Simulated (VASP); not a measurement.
Ga3Sb: single point with PBEsol

Ga3Sb:

```xyz
4
Lattice="-2.1588 2.1588 4.7605 2.1588 -2.1588 4.7605 2.1588 2.1588 -4.7605" Properties=species:S:1:pos:R:3 pbc="T T T"
Ga    0.0000    2.1588    2.3802
Ga    2.1588    0.0000    2.3802
Ga    0.0000    0.0000    4.7605
Sb    0.0000    0.0000    0.0000
```

```
Program                : VASP 6.6.1
Task                   : single point
Functional             : PBEsol
Potentials or basis    : VASP PAW PBE potentials, release 64 (Ga_d, Sb)
Cutoff                 : 520 eV
k mesh                 : 12 × 12 × 12
Occupations            : gaussian, width 0.1 eV
Spin                   : no spin polarisation
Dipole correction      : no
Further INCAR settings : ALGO = Fast; EDIFF = 1e-07; NBANDS = 30
```

The pressure is -3.3 GPa and the band gap on the k mesh is zero (bands 22 and 23 overlap by 4.44 eV).

Stress tensor (GPa, compression positive):
```
-3.10  0.00  0.00
 0.00 -3.10  0.00
 0.00  0.00 -3.68
```

Levels at points of the mesh, in eV from the Fermi level:
| k point | band 19 | band 20 | band 21 | band 22 | band 23 | band 24 | band 25 | band 26 |
| --- | --- | --- | --- | --- | --- | --- | --- | --- |
| (0.00, 0.00, 0.00) | -2.95 | -1.88 | -1.71 | -1.71 | -0.22 | -0.22 | 1.02 | 1.28 |
| (0.50, 0.00, 0.00) | -5.00 | -0.85 | -0.47 | -0.17 | 0.53 | 1.58 | 2.80 | 3.26 |
| (0.50, 0.50, 0.00) | -5.06 | -4.64 | -4.00 | -0.60 | -0.02 | 0.31 | 1.10 | 6.52 |
| (0.50, 0.50, 0.50) | -2.85 | -2.85 | -2.38 | 2.10 | 2.67 | 2.67 | 3.92 | 4.02 |

Wall time 13 min on 1 thread of Intel(R) Xeon(R) Platinum 8259CL CPU @ 2.50GHz (Skylake/Cascade Lake), on a shared host, peak memory 0.52 GiB.

Caveat: the cell stands under tension; the PAW data sets were made with another functional, which shifts forces and pressure a little; spin-orbit coupling is left out, which moves the levels of the heavy elements.
